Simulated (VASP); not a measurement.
Runs of VASP 6.6.1 on TePb. The structure is that of space group Fm-3m (No. 225), or close to it. The cells are those of the table. 

| level | cell | k mesh | cutoff (eV) | gap on the mesh (eV) | pressure (GPa) |
| --- | --- | --- | --- | --- | --- |
| PBE | a = 4.642, b = 4.642, c = 4.668 Å, angles 59.8, 59.8, 60.4°, 2 atoms | 4 × 4 × 4 | 500 | 0.83 | -0.2 |
| r2SCAN | a = 4.662, b = 4.662, c = 4.714 Å, angles 59.6, 59.6, 60.7°, 2 atoms | 8 × 8 × 8 | 550 | 1.14 | (a) |
| r2SCAN | a = 4.642, b = 4.642, c = 4.668 Å, angles 59.8, 59.8, 60.4°, 2 atoms | 8 × 8 × 8 | 550 | (c) | -0.8 |
| PBE | a = 4.580, b = 4.580, c = 4.529 Å, angles 60.4, 60.4, 59.3°, 2 atoms | 4 × 4 × 4 | 500 | 0.70 | (b) |
| r2SCAN | a = 4.601, b = 4.601, c = 4.575 Å, angles 60.2, 60.2, 59.6°, 2 atoms | 8 × 8 × 8 | 550 | 1.05 | 0.8 |
| r2SCAN | a = 4.580, b = 4.580, c = 4.529 Å, angles 60.4, 60.4, 59.3°, 2 atoms | 8 × 8 × 8 | 550 | 0.98 | 1.8 |
| PBE | a = 4.601, b = 4.601, c = 4.575 Å, angles 60.2, 60.2, 59.6°, 2 atoms | 4 × 4 × 4 | 500 | 0.76 | 1.4 |
| PBE | a = 4.662, b = 4.662, c = 4.714 Å, angles 59.6, 59.6, 60.7°, 2 atoms | 4 × 4 × 4 | 500 | 0.85 | -0.8 |

Alike in all rows: task single point; potentials or basis VASP PAW PBE potentials, release 64 (Pb_d, Te); no spin polarisation; smearing gaussian 0.01 eV.

Problem. Estimate the missing entries.

Solution. (a) -1.4; (b) 2.4; (c) 1.12.

Caveats: some runs use coarse meshes; the structure was generated, so it needn't be the stable form of TePb; spin-orbit coupling is left out, which moves the levels of the heavy elements; the PAW data sets were made with another functional, which shifts forces and pressure a little (at least some runs).

A k mesh can miss the band edges, and the runs leave out spin-orbit coupling on Pb, Te.

Wall-clock times with 2 atoms in the input: PBE single point (4 runs), 14 to 21 s each; r2SCAN single point (4 runs), 3.8 to 4.1 min each. They ran on one MPI rank of Intel Xeon 8259CL. Launch command: `mpirun -np 1 vasp_std > vasp.out`. This isn't a like-for-like benchmark. The hosts were shared with other jobs, which can slow a run.
